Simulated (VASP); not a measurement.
# Si10NO24 (a cell with a defect) in VASP: further runs

The runs below take Si10NO24 (a cell with a defect) through single point, with LDA, PBE.

Program: VASP 6.6.1. These are calculated values, not measurements. Logs are shortened: lines on timing, memory, paths and dates and some standing lists are left out, and cuts for length are marked.

### Step 1. The cell of the first run

The cell holds a defect, 35 atoms: a = 7.454 Å, b = 7.454 Å, c = 10.042 Å, α = 70.32°, β = 70.32°, γ = 71.37°.

### Step 2. Single point, LDA, collinear spin

File INCAR:

```
SYSTEM = Si10NO24
  PREC = Accurate
  ENCUT = 520
  EDIFF = 1E-6
  ISMEAR = -1
  SIGMA = 0.01
  LREAL = Auto
  LASPH = .True.
  NELM = 200
  ALGO = Normal
  ISIF = 2
  LWAVE = .False.
  LCHARG = .True.
  ISPIN = 2
  MAGMOM = 0 0 0 0 0 0 0 0 0 0 0 0.03 0.01 0.03 0 0.01 0.01 0.81 0.12 0.01 0.62 0 0.01 0 0.01 0 0.74 0.02 0 0 0.03 0.01 0 0.04 0.02
  LORBIT = 11
  NUPDOWN = 3.0
  GGA = CA
  LELF = .True.
  LVHAR = .True.
  NBANDS = 122
  GGA_COMPAT = .False.
```

File KPOINTS:

```
Automatic mesh
0
Gamma
  1 1 1
  0.25 0.25 0.25
```

File POSCAR:

```
Si10NO24
1.0
   -2.5104095144      4.3481568267      5.5092742089
    5.0208190287      0.0000000000      5.5092742089
    5.0208190287      8.6963136534      0.0000000000
Si N O
10 1 24
Direct
    0.4090310891      0.9240654806      0.0401164968
    0.0129798431     -0.0423226157      0.2740624638
    0.5118821315      0.5077040121      0.0084540653
    0.2010365153      0.6059906395      0.5097138941
    0.6011111151      0.0737361392      0.1977851308
    0.3583431749      0.9368696671      0.5238935734
    0.9187810420      0.4244622656      0.8056855555
   -0.0304640026      0.0230646524      0.7402343116
    0.0946112174      0.5932137830      0.9554165639
    0.5495587636      0.0611528171      0.6981406040
    0.9516735499      0.5075399963      0.2592271179
    0.1100395586      0.3993381456      0.2679261109
    0.5701260660      0.9892872635      0.0789801429
    0.1068878072      0.7450888724      0.3723283750
    0.5804897600      0.3078722904      0.1278074510
    0.1870899819      0.0108000580      0.1279510785
    0.8024117322      0.5352366581      0.3520505674
    0.3487654777      0.3979606848      0.4697022114
    0.8189679055      0.9658931017      0.2273233441
    0.4596965268      0.6860178259      0.0835515071
    0.9107093001      0.1261775662      0.3645727093
    0.4342214632      0.0297607249      0.3496993725
    0.9367165454      0.6303215084      0.1151234445
    0.0377915559      0.4293470378      0.9142095658
    0.5154165908      0.9344177446      0.6069000773
    0.0474023834      0.8115181309      0.8481388521
    0.4677758218      0.3026431276      0.6416284632
    0.1418057227      0.0638196305      0.5898488906
    0.6893682140      0.5340751588      0.8588651035
    0.3212786539      0.5140646141      0.9601606160
    0.7770549564      1.0135466899      0.7026214465
    0.3253760526      0.7193433455      0.5477925348
    0.9267886427      0.1988947449      0.8167642040
    0.4173164711      0.0053449827      0.8666240797
    1.0140109985      0.5454446704      0.6420736169
```

Potentials or basis: VASP PAW LDA potentials, release 64 (Si, N, O).

Run with:

```bash
$ cat potpaw_LDA.64/Si/POTCAR potpaw_LDA.64/N/POTCAR potpaw_LDA.64/O/POTCAR > POTCAR
$ mpirun -np 1 vasp_std > vasp.out
```

OUTCAR:

```text
SYSTEM = Si10NO24
   PREC = Accurate
   ENCUT = 520
   EDIFF = 1E-6
   ISMEAR = -1
   LREAL = Auto
   LASPH = .True.
   NELM = 200
   ISIF = 2
   ISPIN = 2
   LORBIT = 11
   NUPDOWN = 3.0
   GGA = CA

 ion  position               nearest neighbor table
   1  0.409  0.924  0.040-  20 1.63  34 1.63  13 1.63  16 1.63   3 3.05   5 3.09   2 3.09  10 3.14

   2  0.013  0.958  0.274-  16 1.63  21 1.64  14 1.64  19 1.64   1 3.09
   3  0.512  0.508  0.008-  20 1.62  15 1.62  30 1.63  29 1.64   7 3.04   1 3.05   5 3.14
   4  0.201  0.606  0.510-  35 1.63  32 1.64  14 1.64  18 1.68   6 3.11
   5  0.601  0.074  0.198-  22 1.62  15 1.62  13 1.63  19 1.64   1 3.09   3 3.14
   6  0.358  0.937  0.524-  22 1.62  28 1.63  25 1.64  32 1.64   8 3.01  10 3.09   4 3.11
   7  0.919  0.424  0.806-  35 1.63  33 1.63  29 1.63  24 1.64   9 3.04   3 3.04
   8  0.970  0.023  0.740-  31 1.63  28 1.63  33 1.63  26 1.64   6 3.01
   9  0.095  0.593  0.955-  30 1.61  24 1.62  26 1.63  23 1.69   7 3.04
  10  0.550  0.061  0.698-  31 1.63  34 1.63  25 1.64  27 1.67   6 3.09   1 3.14
  11  0.952  0.508  0.259-  17 1.20  12 1.21  23 1.45
  12  0.110  0.399  0.268-  11 1.21
  13  0.570  0.989  0.079-   1 1.63   5 1.63
  14  0.107  0.745  0.372-   2 1.64   4 1.64
  15  0.580  0.308  0.128-   5 1.62   3 1.62
  16  0.187  0.011  0.128-   2 1.63   1 1.63
  17  0.802  0.535  0.352-  11 1.20
  18  0.349  0.398  0.470-   4 1.68
  19  0.819  0.966  0.227-   2 1.64   5 1.64
  20  0.460  0.686  0.084-   3 1.62   1 1.63
  21  0.911  0.126  0.365-   2 1.64
  22  0.434  0.030  0.350-   6 1.62   5 1.62
  23  0.937  0.630  0.115-  11 1.45   9 1.69
  24  0.038  0.429  0.914-   9 1.62   7 1.64
  25  0.515  0.934  0.607-  10 1.64   6 1.64
  26  0.047  0.812  0.848-   9 1.63   8 1.64
  27  0.468  0.303  0.642-  10 1.67
  28  0.142  0.064  0.590-   8 1.63   6 1.63
  29  0.689  0.534  0.859-   7 1.63   3 1.64
  30  0.321  0.514  0.960-   9 1.61   3 1.63
  31  0.777  0.014  0.703-   8 1.63  10 1.63
  32  0.325  0.719  0.548-   4 1.64   6 1.64
  33  0.927  0.199  0.817-   8 1.63   7 1.63
  34  0.417  0.005  0.867-   1 1.63  10 1.63
  35  0.014  0.545  0.642-   7 1.63   4 1.63

  LATTYP: Found a base centered monoclinic cell.
 ALAT       =    12.1085520585
 B/A-ratio  =     0.7181959999
 C/A-ratio  =     0.8293013078
 COS(beta)  =    -0.4146506539

  Lattice vectors:

 A1 = (   2.5104095144,  -4.3481568267,  -5.5092742089)
 A2 = (  -5.0208190287,   0.0000000000,  -5.5092742089)
 A3 = (   5.0208190287,   8.6963136534,   0.0000000000)

Analysis of symmetry for initial positions (statically):
=====================================================================
 Subroutine PRICEL returns:
 Original cell was already a primitive cell.

 Routine SETGRP: Setting up the symmetry group for a
 base centered monoclinic supercell.

 Subroutine GETGRP returns: Found  1 space group operations
 (whereof  1 operations were pure point group operations)
 out of a pool of  4 trial point group operations.

The static configuration has the point symmetry C_1 .

Analysis of symmetry for dynamics (positions and initial velocities):
=====================================================================
 Subroutine PRICEL returns:
 Original cell was already a primitive cell.

 Routine SETGRP: Setting up the symmetry group for a
 base centered monoclinic supercell.

 Subroutine GETGRP returns: Found  1 space group operations
 (whereof  1 operations were pure point group operations)
 out of a pool of  4 trial point group operations.

The dynamic configuration has the point symmetry C_1 .

Analysis of structural, dynamic, and magnetic symmetry:
=====================================================================
 Subroutine PRICEL returns:
 Original cell was already a primitive cell.

 Routine SETGRP: Setting up the symmetry group for a
 base centered monoclinic supercell.

 Subroutine GETGRP returns: Found  1 space group operations
 (whereof  1 operations were pure point group operations)
 out of a pool of  4 trial point group operations.

The overall configuration has the point symmetry C_1 .

[... 122 lines left out ...]
   k-points           NKPTS =      1   k-points in BZ     NKDIM =      1   number of bands    NBANDS=    122
   number of dos      NEDOS =    301   number of ions     NIONS =     35
   total plane-waves  NPLWV = 250880
   dimension x,y,z NGX =    56 NGY =   56 NGZ =   80
   dimension x,y,z NGXF=   112 NGYF=  112 NGZF=  160
   ions per type =              10   1  24
   NGX,Y,Z   is equivalent  to a cutoff of  12.49, 12.49, 13.24 a.u.
   NGXF,Y,Z  is equivalent  to a cutoff of  24.98, 24.98, 26.49 a.u.
 SYSTEM =  Si10NO24
   PREC   = accura    normal or accurate (medium, high low for compatibility)
   ISTART =      0    job   : 0-new  1-cont  2-samecut
   ICHARG =      2    charge: 1-file 2-atom 10-const
   ISPIN  =      2    spin polarized calculation?
   LNONCOLLINEAR =      F non collinear calculations
   LSORBIT =      F    spin-orbit coupling
   LASPH  =      T    aspherical Exc in radial PAW
   ENCUT  =  520.0 eV  38.22 Ry    6.18 a.u.  13.86 13.86 18.67*2*pi/ulx,y,z
   NELM   =    200;   NELMIN=  2; NELMDL= -5     # of ELM steps
   EDIFF  = 0.1E-05   stopping-criterion for ELM
   LREAL  =      T    real-space projection
   EDIFFG = 0.1E-04   stopping-criterion for IOM
   NSW    =      0    number of steps for IOM
   IBRION =     -1    ionic relax: 0-MD 1-quasi-New 2-CG
   NFREE  =      0    steps in history (QN), initial steepest desc. (CG)
   ISIF   =      2    stress and relaxation
   ISYM   =      2    0-nonsym 1-usesym 2-fastsym
   POTIM  = 0.5000    time-step for ionic-motion
   TEBEG  =    0.0;   TEEND  =   0.0 temperature during run
   PSTRESS=    0.0 pullay stress
   NELECT =     189.0000    total number of electrons
   NUPDOWN=       3.0000    fix difference up-down
   EMIN   =  10.00;   EMAX   =-10.00  energy-range for DOS
   EFERMI =   0.00;   METHOD = LEGACY
   ISMEAR =    -1;   SIGMA  =   0.01  broadening in eV -4-tet -1-fermi 0-gaus
   EFERMI_NEDOS =   21; number of points for ismear=-14 and -15
   IALGO  =     38    algorithm
   IMIX   =      4    mixing-type and parameters
     AMIX     =   0.40;   BMIX     =  1.00
     AMIX_MAG =   1.60;   BMIX_MAG =  1.00
  volume/ion in A,a.u.               =      13.75        92.76
  Fermi-wavevector in a.u.,A,eV,Ry     =   1.198995  2.265772 19.559587  1.437589
  Thomas-Fermi vector in A             =   2.334869
   LORBIT       =     11    0 simple, 1 ext, 2 COOP (PROOUT), +10 PAW based schemes
   GGA     = CA    functional components
   LHFCALC =     F    Hartree Fock is set to
   AEXX    =    0.0000 exact exchange contribution
   IVDW    =     0    specifies the selected vdW correction
   LEPSILON=     F    determine dielectric tensor
   LRPA    =     F    only Hartree local field effects (RPA)
 spin polarized calculation
  energy-cutoff  :      520.00
  volume of cell :      481.10
 maximum number of plane-waves:     12934
 NGX is ok and might be reduce to    56
   NGX = 27   NGY = 27   NGZ = 37

 number of electron     189.0000008 magnetization       2.9999901

 Free energy of the ion-electron system (eV)
  ---------------------------------------------------
  ext. energy  EPLUGINS =         0.00000000
  ---------------------------------------------------
  free energy    TOTEN  =      -284.60170057 eV

  energy without entropy =     -284.60170047  energy(sigma->0) =     -284.60170052

 E-fermi :   0.3388     XC(G=0):  -9.2715

 val. band max:        0.4434358289   @ k =   0.2500   0.2500   0.2500
 cond. band min:       0.4887448590   @ k =   0.2500   0.2500   0.2500
 fundamental gap:      0.0453090301
 Fermi energy:         0.7846225186

 spin component 1

 k-point     1 :       0.2500    0.2500    0.2500
  band No.  band energies     occupation
      1     -25.1101      1.00000
      2     -20.6416      1.00000
      3     -19.2820      1.00000
      4     -19.0068      1.00000
      5     -18.7932      1.00000
      6     -18.7345      1.00000
[... 98 lines left out ...]
    105       8.2796      0.00000
    106       8.4016      0.00000
 Fermi energy:         0.3388301066

 spin component 2

 k-point     1 :       0.2500    0.2500    0.2500
  band No.  band energies     occupation
      1     -25.0897      1.00000
      2     -20.6081      1.00000
      3     -19.2531      1.00000
      4     -18.9683      1.00000
      5     -18.7614      1.00000
      6     -18.6973      1.00000
[... 98 lines left out ...]
    105       8.3193      0.00000
    106       8.4402      0.00000
 [bands above 106 left out]

------------------------ aborting loop because EDIFF is reached ----------------------------------------

  FORCE on cell =-STRESS in cart. coord.  units (eV):
  Direction    XX          YY          ZZ          XY          YZ          ZX
  --------------------------------------------------------------------------------------
  -------------------------------------------------------------------------------------
  Total      -15.9662902    -23.2444805    -19.4265854      3.0405187     -2.0810244      0.2782112
  in kB      -53.1716888    -77.4098597    -64.6953262     10.1256780     -6.9303251      0.9265121
  external PRESSURE =     -65.0922916 kB  Pullay stress =       0.0000000 kB

 VOLUME and BASIS-vectors are now :
 -----------------------------------------------------------------------------
  energy-cutoff  :      520.00
  volume of cell :      481.10
      direct lattice vectors                 reciprocal lattice vectors
    -2.510409514  4.348156827  5.509274209    -0.099585346  0.057495626  0.090756056
     5.020819029  0.000000000  5.509274209     0.099585346 -0.057495626  0.090756056
     5.020819029  8.696313653  0.000000000     0.049792673  0.086243439 -0.045378028

 POSITION                                       TOTAL-FORCE (eV/Angst)
 -----------------------------------------------------------------------------------
      3.81415      2.12740      7.34439         0.007235     -0.026624     -0.027406
      6.15176      2.43977      5.34762         0.237583      0.069804      0.096893
      1.30650      2.29926      5.61718         0.020106      0.030983     -0.011376
      5.09707      5.30677      4.44613        -0.042199      0.009551     -0.034415
     -0.14578      4.33373      3.71792         0.046695     -0.032293     -0.020540
      6.43464      6.11408      7.13568        -0.002741     -0.034355      0.038248
[... 27 lines left out ...]
      3.33036      9.35099      2.32856        -0.159814      0.193721      0.158236
      5.92714      5.64460      3.08219        -0.108223      0.263854      0.053278
 -----------------------------------------------------------------------------------
    total drift:                                0.003458     -0.006045      0.007039

  FREE ENERGIE OF THE ION-ELECTRON SYSTEM (eV)
  ---------------------------------------------------
  free  energy   TOTEN  =      -284.6017005694 eV

  energy  without entropy=     -284.6017004707  energy(sigma->0) =     -284.60170052

 total charge

# of ion       s       p       d       tot
------------------------------------------
    1        0.646   0.994   0.000   1.640
    2        0.651   0.990   0.000   1.642
    3        0.642   0.987   0.000   1.629
    4        0.645   0.965   0.000   1.610
    5        0.637   0.978   0.000   1.615
    6        0.640   0.975   0.000   1.615
[... 27 lines left out ...]
   34        1.538   3.654   0.000   5.193
   35        1.536   3.659   0.000   5.195
--------------------------------------------------
tot         44.811  98.409   0.000 143.220

 magnetization (x)

# of ion       s       p       d       tot
------------------------------------------
    1       -0.000   0.000   0.000  -0.000
    2       -0.004  -0.008   0.000  -0.012
    3       -0.000   0.000   0.000  -0.000
    4       -0.005  -0.004   0.000  -0.009
    5       -0.001  -0.000   0.000  -0.001
    6       -0.000  -0.000   0.000  -0.001
[... 27 lines left out ...]
   34        0.001   0.039   0.000   0.041
   35        0.000   0.024   0.000   0.025
--------------------------------------------------
tot          0.036   2.399   0.000   2.435
```

Run time: 7.1 min. Hardware: 1 thread of Oxide Virtual Turin-like, shared host; peak memory 0.46 GiB.

What came out:

```
Free energy                                           : -284.6017 eV
Pressure                                              : -6.5 GPa
Largest force                                         : 0.501 eV/Å
Net moment                                            : 3.00 μB per cell
Site moments                                          : Si -0.00, -0.01 (each value once); N -0.00; O +0.04, +0.01, +0.03, +0.00, +0.77, +0.12, +0.60, +0.71, +0.02 (each value once) μB
Valence electrons inside the program's atomic spheres : Si 1.64, 1.63, 1.61, 1.62 (each value once); N 3.78; O 5.06, 5.20, 5.18, 5.07, 4.83, 5.16, 4.88, 5.21, 5.05, 5.17, 4.86, 5.19 (each value once)
```

Forces on the atoms (eV/Å):
```
Si   0.007 -0.027 -0.027
Si   0.238  0.070  0.097
Si   0.020  0.031 -0.011
Si  -0.042  0.010 -0.034
Si   0.047 -0.032 -0.021
Si  -0.003 -0.034  0.038
Si   0.010  0.006 -0.008
Si  -0.023  0.001 -0.030
Si  -0.041 -0.034  0.031
Si  -0.030 -0.027 -0.010
N    0.103 -0.255  0.045
O    0.011 -0.151 -0.038
O    0.235  0.049 -0.170
O    0.108  0.076  0.091
O   -0.122 -0.241 -0.150
O   -0.225  0.227 -0.136
O   -0.213 -0.081  0.177
O    0.370  0.215 -0.011
O    0.140 -0.022  0.045
O   -0.061 -0.350  0.111
O   -0.488 -0.111  0.001
O   -0.126  0.163  0.080
O   -0.305  0.333 -0.003
O    0.220 -0.255  0.173
O    0.344 -0.169 -0.009
O   -0.017 -0.057 -0.081
O   -0.228 -0.123 -0.260
O   -0.150  0.291 -0.192
O   -0.079  0.364 -0.132
O    0.278  0.103  0.032
O    0.180  0.068  0.035
O    0.187 -0.298  0.000
O   -0.076 -0.196  0.156
O   -0.160  0.194  0.158
O   -0.108  0.264  0.053
```

Stress tensor (GPa, compression positive):
```
-5.32  1.01  0.09
 1.01 -7.74 -0.69
 0.09 -0.69 -6.47
```

Caveat: the k points lie up to 0.92 Å⁻¹ apart, too coarse for converged energies, forces and pressures; the standard files for N, O and F lose accuracy on very short bonds; the total moment is fixed, so each spin has its own Fermi level and the state may be an excited one.

### Step 3. Single point, PBE, collinear spin

File INCAR:

```
SYSTEM = Si10NO24
PREC = Accurate
ENCUT = 520
EDIFF = 1E-6
ISMEAR = -1
SIGMA = 0.01
LREAL = Auto
LASPH = .TRUE.
NELM = 200
ALGO = Normal
ISIF = 2
LWAVE = .FALSE.
LCHARG = .FALSE.
ISPIN = 2
MAGMOM = 0 0 0 0 0 0 0 0 0 0 0 0 0 0 0 0 0 0.01 0 0 0 0 0 0 0.07 0 0.28 0.01 0 0 0.03 0.39 0 0 0
LORBIT = 11
NUPDOWN = 1.0
GGA = PE
NBANDS = 122
NELECT = 191.0
GGA_COMPAT = .FALSE.
```

KPOINTS is that of step 2.

File POSCAR:

```
Si10NO24
1.0
   -2.5104095144      4.3481568267      5.5092742089
    5.0208190287      0.0000000000      5.5092742089
    5.0208190287      8.6963136534      0.0000000000
Si N O
10 1 24
Direct
    0.4088710104      0.9294165729      0.0404418072
   -0.0178169725      0.0150516379      0.2567932477
    0.4918110347      0.5068808777     -0.0066955286
    0.0856481502      0.5846842552      0.4457071980
    0.5684183093      0.0963287455      0.2069599102
    0.4138339957      0.9432676003      0.5515660221
    0.9153472873      0.4062145748      0.7751090548
   -0.0118711039     -0.0276237769      0.7604045833
    0.0907395892      0.5423381015      0.9453213606
    0.5810775381      0.1257647721      0.7111467043
    0.9264036646      0.3536923093      0.3514289330
    0.0753523030      0.4070789446      0.3515013054
    0.5613070133      0.9629164046      0.1094931759
   -0.0353509152      0.8042196185      0.3720794215
    0.4811768360      0.3247926216      0.1395954152
    0.1860145986      0.0043086575      0.1335168620
    0.7611688216      0.4407245329      0.3722343137
    0.3078846112      0.5538593889      0.4165092007
    0.7979690394      1.0808783183      0.1889342698
    0.4473631954      0.7007882886      0.0503237912
    0.9735263886      0.1519131523      0.3662418722
    0.4457612960      0.0225123064      0.3724998528
    0.9749121165      0.4374629434      0.0986365901
    0.0819777136      0.4662990551      0.8109496039
    0.4919061188      1.0939568673      0.5947184989
    0.0172041402      0.7868984633      0.8990515039
    0.6199690165      0.3366790622      0.6717649868
    0.1751182947     -0.0301105874      0.6172297529
    0.7053508626      0.4866546500      0.8794290969
    0.3269845243      0.5145087100      0.9215432219
    0.7979776178      0.9695337904      0.7151148153
    0.5393634078      0.7305552544      0.6112724639
    0.9555900615      0.1680844938      0.8127641857
    0.4294163244      0.0571716789      0.8731452765
    0.9384074274      0.5060675065      0.6010775780
```

Potentials or basis: VASP PAW PBE potentials, release 64 (Si, N, O).

Run with:

```bash
$ cat potpaw_PBE.64/Si/POTCAR potpaw_PBE.64/N/POTCAR potpaw_PBE.64/O/POTCAR > POTCAR
$ mpirun -np 1 vasp_std > vasp.out
```

Run time: 6.9 min. Hardware: 1 thread of Oxide Virtual Turin-like, shared host; peak memory 0.72 GiB.

Results (log left out):

```yaml
Free_energy: -254.7780 eV
Largest_force: 0.973 eV/Å
Net_moment: 1.00 μB per cell
Site_moments: Si -0.00, -0.01 (each value once); N -0.00; O -0.00, +0.00, +0.01, +0.07, +0.29, +0.03, +0.40 (each value once) μB
Valence_electrons_inside_the_program's_atomic_spheres: Si 1.64, 1.61, 1.66, 1.65, 1.62 (each value once); N 3.77; O 5.09, 5.24, 5.23, 5.26, 5.10, 5.07, 5.25, 5.22, 5.02, 5.21, 4.98 (each value once)
```

Forces on the atoms (eV/Å):
```
Si   0.018  0.017 -0.032
Si   0.018  0.006  0.019
Si   0.016  0.027  0.030
Si   0.054 -0.102 -0.117
Si  -0.012  0.010  0.012
Si   0.067 -0.137  0.033
Si   0.020 -0.038 -0.023
Si   0.010 -0.007  0.012
Si  -0.047 -0.056  0.126
Si  -0.022 -0.017 -0.098
N   -0.612  0.281  0.228
O    0.005  0.155  0.231
O    0.012 -0.008 -0.001
O   -0.016  0.026 -0.009
O   -0.024 -0.026  0.011
O   -0.026 -0.003  0.008
O    0.776 -0.461 -0.364
O   -0.103  0.085  0.128
O    0.026 -0.003 -0.018
O   -0.013 -0.018 -0.001
O   -0.136  0.013 -0.088
O    0.014  0.034 -0.006
O    0.049  0.083 -0.113
O    0.021  0.021  0.012
O   -0.008  0.012 -0.016
O   -0.024  0.029 -0.032
O    0.056 -0.011  0.110
O   -0.001  0.018  0.009
O   -0.007  0.012 -0.009
O    0.020 -0.022 -0.031
O    0.008 -0.011 -0.013
O   -0.088  0.099 -0.037
O   -0.013 -0.008 -0.001
O   -0.025 -0.010  0.036
O   -0.010  0.013  0.006
```

Caveat: the k points lie up to 0.92 Å⁻¹ apart, too coarse for converged energies, forces and pressures; the cell carries a net charge on a neutralising background, which shifts energy and pressure; the cell is charged against a uniform background, so pressure and absolute levels hang on convention; the standard files for N, O and F lose accuracy on very short bonds; the total moment is fixed, so each spin has its own Fermi level and the state may be an excited one.
